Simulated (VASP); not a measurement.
Write the native input for VASP 6.6.1 that does the following.

| Item | Value |
| --- | --- |
| Task | single point |
| Functional | PBE |
| Potentials or basis | VASP PAW PBE potentials, release 64 (Cs_sv, Pb_d, I, Br) |
| Cutoff | 520 eV |
| k mesh | 4 × 4 × 4 |
| Occupations | fermi-dirac, width 0.02 eV |
| Spin | no spin polarisation |
| Dipole correction | no |
| Further INCAR settings | ALGO = Normal; EDIFF = 1e-06; NBANDS = 30 |

The structure of CsPbI2Br lies in POSCAR:

```
CsPbI2Br
1.0
    6.7190189299      0.0000000000      0.0000000000
    0.0000000000      6.7190189299      0.0000000000
    0.0000000000      0.0000000000      6.2536300239
Cs Pb I Br
1 1 2 1
Direct
    0.5000000000      0.5000000000      0.5000000000
    0.0000000000      0.0000000000      0.0000000000
    0.0000000000      0.5000000000      0.0000000000
    0.5000000000      0.0000000000      0.0000000000
    0.0000000000      0.0000000000      0.5000000000
```

This cell differs from its parent crystal: strain +5.6%.

These files were run (other wordings do the same):

INCAR

```
  PREC = Accurate
  ENCUT = 520
  EDIFF = 1E-6
  ISMEAR = -1
  SIGMA = 0.02
  LREAL = F
  LASPH = T
  NELM = 80
  ALGO = Normal
  ISIF = 2
  LWAVE = F
  LCHARG = T
  GGA = PE
  LELF = T
  LVHAR = T
  NBANDS = 30
```

KPOINTS

```
Automatic mesh
0
Gamma
  4 4 4
```

Potentials or basis: VASP PAW PBE potentials, release 64 (Cs_sv, Pb_d, I, Br).

Command:

```console
$ cat potpaw_PBE.64/Cs_sv/POTCAR potpaw_PBE.64/Pb_d/POTCAR potpaw_PBE.64/I/POTCAR potpaw_PBE.64/Br/POTCAR > POTCAR
$ mpirun -np 1 vasp_std > vasp.out
```

It gave:

| Property | Result |
| --- | --- |
| Pressure | -1.5 GPa |
| Band gap on the k mesh | 1.82 eV |

Caveat: the cell differs from its parent crystal (strain +5.6%); spin-orbit coupling is left out, which moves the levels of the heavy elements.

It took 2.1 min on 1 thread of Intel(R) Xeon(R) Platinum 8259CL CPU @ 2.50GHz (Skylake/Cascade Lake), with other jobs on the host, peak memory 0.45 GiB.
